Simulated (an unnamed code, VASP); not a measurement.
Mg2BeS3 in VASP and in the unnamed code

```xyz
6
Lattice="3.5474 0.0000 0.0000 -1.7737 3.0722 0.0000 0.0000 0.0000 8.8146" Properties=species:S:1:pos:R:3 pbc="T T T"
Mg    0.0000    2.0481    5.9489
Mg    1.7737    1.0241    2.8656
Be    0.0000    0.0000    0.0000
S     0.0000    2.0481    1.2690
S     1.7737    1.0241    7.5455
S     0.0000    0.0000    4.4073
```

Change from the starting cell: species swapped into the InSn2Te3 type (P-3m1, No. 164).

Alike in both runs: functional PBE; k mesh 6 × 6 × 2; occupations gaussian, width 0.1 eV; no spin polarisation.

The unnamed code relaxed the structure, and its values are those at the end. VASP's run is a single point on that final structure, the one shown.

|  | VASP | unnamed code |
| --- | --- | --- |
| version | VASP 6.6.1 | unnamed code |
| potentials or method | VASP PAW PBE potentials, release 64 (Mg, Be, S) | scalar-relativistic, plane waves, PAW |
| plane-wave cutoff (eV) | 600 | 420 |
| valence electrons in the cell | 24 | 40 |

The unnamed code gave:

- gap on the k mesh at the Fermi level (eV): 2.17
- least direct gap on the mesh (eV): 2.78
- pressure (GPa): -0.1
- rms of the force components (eV/Å): 0.005

**Question.** Estimate VASP's values.

**Answer.** gap on the k mesh at the Fermi level (eV): 2.16; least direct gap on the mesh (eV): 2.77; pressure (GPa): -0.3; rms of the force components (eV/Å): 0.002.

VASP's potentials hold 24 valence electrons a cell and the unnamed code's 40, so a difference there can come from the potentials and not from the codes.

How long it took:

|  | VASP | unnamed code |
| --- | --- | --- |
| wall time | not given | 15 s |
| run on | 1 core | 1 thread |
| processor | AMD EPYC 9R45 (Zen 5) | Arm Neoverse V1 |
| launch command | `mpirun -np 1 vasp_std > vasp.out` | `dft run input.yaml --threads 1 --pin off --max-ram 2560MiB --backend cpu --events-out ev --progress --plain --runs-dir out` |

Each time is that of a single run on a shared host, so it is rough. The unnamed code's time covers its whole relaxation, of 6 steps. The unnamed code was a development build. These times show the scale of the cost.
